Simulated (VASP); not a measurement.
# Al3N (P6/mmm) in VASP: single point with PBE

Aim: the single point of Al3N with PBE.

Everything below comes from runs of VASP 6.6.1. Logs are shortened: lines on timing, memory, paths and dates and some standing lists are left out, and cuts for length are marked.

**1. The cell of the first run**

Symmetry: P6/mmm, No. 191, hexagonal system. Conventional cell: a = 3.909 Å, b = 3.909 Å, c = 4.125 Å, α = 90.00°, β = 90.00°, γ = 120.00°. Within 2.7 Å of Al (site symmetry 6/mmm) lie 2 N at 2.06 Å. Al (site symmetry -6m2) has 9 Al at 2.26 to 3.06 Å and 3 N at 2.26 Å within 3.1 Å. N (site symmetry 6/mmm) has 8 Al at 2.06 to 2.26 Å within 2.7 Å.

**2. Single point, PBE**

File INCAR:

```
SYSTEM = Al3N
PREC = Accurate
ENCUT = 600
EDIFF = 1E-6
ISMEAR = 0
SIGMA = 0.1
LREAL = .FALSE.
LASPH = .TRUE.
NELM = 120
ALGO = Normal
ISIF = 2
LWAVE = .FALSE.
LCHARG = .TRUE.
GGA = PE
LELF = .TRUE.
LVHAR = .TRUE.
NBANDS = 15
GGA_COMPAT = .FALSE.
```

File KPOINTS:

```
regular mesh
0
G
  6 6 4
  0 0 0
```

File POSCAR:

```
Al3N
1.0
    3.9088773490      0.0000000000      0.0000000000
   -1.9544386745      3.3851870846      0.0000000000
    0.0000000000      0.0000000000      4.1254144135
Al N
3 1
Direct
    0.0000000000      0.0000000000      0.5000000000
    0.3333333333      0.6666666667      0.0000000000
    0.6666666667      0.3333333333      0.0000000000
    0.0000000000      0.0000000000      0.0000000000
```

Potentials or basis: VASP PAW PBE potentials, release 64 (Al, N).

Run with:

```sh
cat potpaw_PBE.64/Al/POTCAR potpaw_PBE.64/N/POTCAR > POTCAR
mpirun -np 1 vasp_std > vasp.out
```

OUTCAR:

```text
SYSTEM = Al3N
   PREC = Accurate
   ENCUT = 600
   EDIFF = 1E-6
   ISMEAR = 0
   LREAL = .FALSE.
   LASPH = .TRUE.
   NELM = 120
   ISIF = 2
   GGA = PE

 ion  position               nearest neighbor table
   1  0.000  0.000  0.500-   4 2.06   4 2.06   2 3.06   2 3.06   3 3.06   3 3.06   3 3.06   3 3.06
                             2 3.06   2 3.06   3 3.06   3 3.06   2 3.06   2 3.06
   2  0.333  0.667  0.000-   4 2.26   3 2.26   3 2.26   4 2.26   4 2.26   3 2.26   1 3.06   1 3.06
                             1 3.06   1 3.06   1 3.06   1 3.06
   3  0.667  0.333  0.000-   2 2.26   4 2.26   2 2.26   4 2.26   4 2.26   2 2.26   1 3.06   1 3.06
                             1 3.06   1 3.06   1 3.06   1 3.06
   4  0.000  0.000  0.000-   1 2.06   1 2.06   3 2.26   2 2.26   3 2.26   2 2.26   3 2.26   2 2.26

  LATTYP: Found a hexagonal cell.
 ALAT       =     3.9088773490
 C/A-ratio  =     1.0553962289

  Lattice vectors:

 A1 = (   3.9088773490,   0.0000000000,   0.0000000000)
 A2 = (  -1.9544386745,   3.3851870846,   0.0000000000)
 A3 = (   0.0000000000,   0.0000000000,   4.1254144135)

Analysis of symmetry for initial positions (statically):
=====================================================================
 Subroutine PRICEL returns:
 Original cell was already a primitive cell.

 Routine SETGRP: Setting up the symmetry group for a
 hexagonal supercell.

 Subroutine GETGRP returns: Found 24 space group operations
 (whereof 24 operations were pure point group operations)
 out of a pool of 24 trial point group operations.

The static configuration has the point symmetry D_6h.

Analysis of symmetry for dynamics (positions and initial velocities):
=====================================================================
 Subroutine PRICEL returns:
 Original cell was already a primitive cell.

 Routine SETGRP: Setting up the symmetry group for a
 hexagonal supercell.

 Subroutine GETGRP returns: Found 24 space group operations
 (whereof 24 operations were pure point group operations)
 out of a pool of 24 trial point group operations.

The dynamic configuration has the point symmetry D_6h.

 Subroutine INISYM returns: Found 24 space group operations
 (whereof 24 operations are pure point group operations),
 and found     1 'primitive' translations

----------------------------------------------------------------------------------------

                                     Primitive cell

  volume of cell :      54.5886

  direct lattice vectors                    reciprocal lattice vectors
     3.908877349  0.000000000  0.000000000     0.255827930  0.147702324  0.000000000
    -1.954438674  3.385187085  0.000000000     0.000000000  0.295404648  0.000000000
     0.000000000  0.000000000  4.125414413     0.000000000  0.000000000  0.242399890

  length of vectors
     3.908877349  3.908877349  4.125414413     0.295404648  0.295404648  0.242399890

  position of ions in fractional coordinates (direct lattice)
     0.000000000  0.000000000  0.500000000
     0.333333333  0.666666667  0.000000000
     0.666666667  0.333333333  0.000000000
     0.000000000  0.000000000  0.000000000

  ion indices of the primitive-cell ions
   primitive index   ion index
                 1           1
                 2           2
                 3           3
                 4           4

----------------------------------------------------------------------------------------

 KPOINTS: regular mesh

Automatic generation of k-mesh.
 Grid dimensions read from file:
 generate k-points for:    6    6    4

 Generating k-lattice:

  Cartesian coordinates                     Fractional coordinates (reciprocal lattice)
     0.042637988  0.024617054  0.000000000     0.166666667  0.000000000  0.000000000
     0.000000000  0.049234108  0.000000000     0.000000000  0.166666667  0.000000000
     0.000000000  0.000000000  0.060599972     0.000000000  0.000000000  0.250000000

  Length of vectors
     0.049234108  0.049234108  0.060599972

  Shift w.r.t. Gamma in fractional coordinates (k-lattice)
     0.000000000  0.000000000  0.000000000

 Subroutine IBZKPT returns following result:
 ===========================================

 Found     21 irreducible k-points:

 Following reciprocal coordinates:
            Coordinates               Weight
  0.000000  0.000000  0.000000      1.000000
  0.166667  0.000000  0.000000      6.000000
  0.333333 -0.000000  0.000000      6.000000
  0.500000 -0.000000  0.000000      3.000000
  0.166667  0.166667  0.000000      6.000000
  0.333333  0.166667  0.000000     12.000000
[... 13 lines left out ...]
  0.333333  0.166667  0.500000     12.000000
  0.333333  0.333333  0.500000      2.000000
   k-points           NKPTS =     21   k-points in BZ     NKDIM =     21   number of bands    NBANDS=     15
   number of dos      NEDOS =    301   number of ions     NIONS =      4
   total plane-waves  NPLWV =  36864
   dimension x,y,z NGX =    32 NGY =   32 NGZ =   36
   dimension x,y,z NGXF=    64 NGYF=   64 NGZF=   72
   ions per type =               3   1
   NGX,Y,Z   is equivalent  to a cutoff of  13.61, 13.61, 14.51 a.u.
   NGXF,Y,Z  is equivalent  to a cutoff of  27.22, 27.22, 29.01 a.u.
 SYSTEM =  Al3N
   PREC   = accura    normal or accurate (medium, high low for compatibility)
   ISTART =      0    job   : 0-new  1-cont  2-samecut
   ICHARG =      2    charge: 1-file 2-atom 10-const
   ISPIN  =      1    spin polarized calculation?
   LNONCOLLINEAR =      F non collinear calculations
   LSORBIT =      F    spin-orbit coupling
   LASPH  =      T    aspherical Exc in radial PAW
   ENCUT  =  600.0 eV  44.10 Ry    6.64 a.u.   7.81  7.81  8.24*2*pi/ulx,y,z
   NELM   =    120;   NELMIN=  2; NELMDL= -5     # of ELM steps
   EDIFF  = 0.1E-05   stopping-criterion for ELM
   LREAL  =      F    real-space projection
   EDIFFG = 0.1E-04   stopping-criterion for IOM
   NSW    =      0    number of steps for IOM
   IBRION =     -1    ionic relax: 0-MD 1-quasi-New 2-CG
   NFREE  =      0    steps in history (QN), initial steepest desc. (CG)
   ISIF   =      2    stress and relaxation
   ISYM   =      2    0-nonsym 1-usesym 2-fastsym
   POTIM  = 0.5000    time-step for ionic-motion
   TEBEG  =    0.0;   TEEND  =   0.0 temperature during run
   PSTRESS=    0.0 pullay stress
   NELECT =      14.0000    total number of electrons
   NUPDOWN=      -1.0000    fix difference up-down
   EMIN   =  10.00;   EMAX   =-10.00  energy-range for DOS
   EFERMI =   0.00;   METHOD = LEGACY
   ISMEAR =     0;   SIGMA  =   0.10  broadening in eV -4-tet -1-fermi 0-gaus
   EFERMI_NEDOS =   21; number of points for ismear=-14 and -15
   IALGO  =     38    algorithm
   IMIX   =      4    mixing-type and parameters
     AMIX     =   0.40;   BMIX     =  1.00
     AMIX_MAG =   1.60;   BMIX_MAG =  1.00
  volume/ion in A,a.u.               =      13.65        92.10
  Fermi-wavevector in a.u.,A,eV,Ry     =   1.040120  1.965542 14.719455  1.081849
  Thomas-Fermi vector in A             =   2.174681
   LORBIT       =      0    0 simple, 1 ext, 2 COOP (PROOUT), +10 PAW based schemes
   GGA     = PE    functional components
   LHFCALC =     F    Hartree Fock is set to
   AEXX    =    0.0000 exact exchange contribution
   IVDW    =     0    specifies the selected vdW correction
   LEPSILON=     F    determine dielectric tensor
   LRPA    =     F    only Hartree local field effects (RPA)
 non-spin polarized calculation
 Gauss-broadening in eV      SIGMA  =   0.10
  energy-cutoff  :      600.00
  volume of cell :       54.59
 maximum number of plane-waves:      1847
 NGX is ok and might be reduce to    32

 number of electron      14.0000001 magnetization

 Free energy of the ion-electron system (eV)
  ---------------------------------------------------
  ext. energy  EPLUGINS =         0.00000000
  ---------------------------------------------------
  free energy    TOTEN  =       -15.18454742 eV

  energy without entropy =      -15.16974731  energy(sigma->0) =      -15.17714737

 E-fermi :   8.4396     XC(G=0): -10.4781

 val. band max:        8.3878445261   @ k =   0.3333  -0.0000   0.5000
 cond. band min:       8.4467623026   @ k =   0.1667   0.0000   0.0000
 fundamental gap:      0.0589177765
 Fermi energy:         8.4395833811

 k-point     1 :       0.0000    0.0000    0.0000
  band No.  band energies     occupation
      1      -9.0353      2.00000
      2       1.4429      2.00000
      3       1.4935      2.00000
      4       2.3916      2.00000
      5       2.3916      2.00000
      6       6.7092      2.00000
      7       7.7316      2.00000
      8       7.7316      2.00000
      9       9.8972      0.00000
     10      12.2135      0.00000
     11      13.5526      0.00000
     12      13.5526      0.00000
     13      16.4769      0.00000
     14      16.4769      0.00000
     15      17.0523      0.00000

 k-point     2 :       0.1667    0.0000    0.0000
  band No.  band energies     occupation
      1      -8.8938      2.00000
      2       0.3133      2.00000
      3       1.5946      2.00000
      4       2.1193      2.00000
      5       3.2212      2.00000
      6       6.8609      2.00000
      7       7.6497      2.00000
      8       8.4468      0.91913
      9       9.5218      0.00000
     10      12.2546      0.00000
     11      13.3113      0.00000
     12      13.4956      0.00000
     13      14.2550      0.00000
     14      14.9708      0.00000
     15      17.5666      0.00000
[... 311 lines left out ...]
      3       0.4421      2.00000
      4       0.9531      2.00000
      5       4.4991      2.00000
      6       6.5592      2.00000
      7       6.7117      2.00000
      8       8.8751      0.00000
      9       9.8201      0.00000
     10      10.8384      0.00000
     11      13.6291      0.00000
     12      15.2586      0.00000
     13      17.0099      0.00000
     14      17.0387      0.00000
     15      18.0958      0.00000

 k-point    21 :       0.3333    0.3333    0.5000
  band No.  band energies     occupation
      1      -8.1482      2.00000
      2      -0.2151      2.00000
      3      -0.2151      2.00000
      4       0.7041      2.00000
      5       5.0781      2.00000
      6       5.0781      2.00000
      7       8.7495      0.00001
      8       8.7495      0.00001
      9       9.1360      0.00000
     10       9.9524      0.00000
     11      15.8184      0.00000
     12      16.2503      0.00000
     13      16.2503      0.00000
     14      17.9553      0.00000
     15      17.9553      0.00000

------------------------ aborting loop because EDIFF is reached ----------------------------------------

  FORCE on cell =-STRESS in cart. coord.  units (eV):
  Direction    XX          YY          ZZ          XY          YZ          ZX
  --------------------------------------------------------------------------------------
  -------------------------------------------------------------------------------------
  Total       12.3035568     12.3035568     -3.0944829     -0.0000000     -0.0000000     -0.0000000
  in kB      361.1095397    361.1095397    -90.8231094     -0.0000000     -0.0000000     -0.0000000
  external PRESSURE =     210.4653234 kB  Pullay stress =       0.0000000 kB

 VOLUME and BASIS-vectors are now :
 -----------------------------------------------------------------------------
  energy-cutoff  :      600.00
  volume of cell :       54.59
      direct lattice vectors                 reciprocal lattice vectors
     3.908877349  0.000000000  0.000000000     0.255827930  0.147702324  0.000000000
    -1.954438674  3.385187085  0.000000000     0.000000000  0.295404648  0.000000000
     0.000000000  0.000000000  4.125414413     0.000000000  0.000000000  0.242399890

 POSITION                                       TOTAL-FORCE (eV/Angst)
 -----------------------------------------------------------------------------------
      0.00000      0.00000      2.06271         0.000000      0.000000      0.000000
     -0.00000      2.25679      0.00000        -0.000000      0.000000      0.000000
      1.95444      1.12840      0.00000         0.000000     -0.000000      0.000000
      0.00000      0.00000      0.00000         0.000000      0.000000      0.000000
 -----------------------------------------------------------------------------------
    total drift:                                0.000000     -0.000000     -0.000000

  FREE ENERGIE OF THE ION-ELECTRON SYSTEM (eV)
  ---------------------------------------------------
  free  energy   TOTEN  =       -15.1845474203 eV

  energy  without entropy=      -15.1697473132  energy(sigma->0) =      -15.17714737
```

Wall time 22 s (1 thread of Intel Xeon 8481C, shared host); peak memory 0.18 GiB.

Results:

```
Free energy            : -15.1845 eV
Pressure               : 21.0 GPa
Band gap on the k mesh : zero (bands 7 and 8 overlap by 1.02 eV)
```

Caveat: the k points lie up to 0.38 Å⁻¹ apart, too coarse for converged energies and pressures of a metal.

The gap in the log of VASP goes by the Fermi energy; the results here count the filled bands.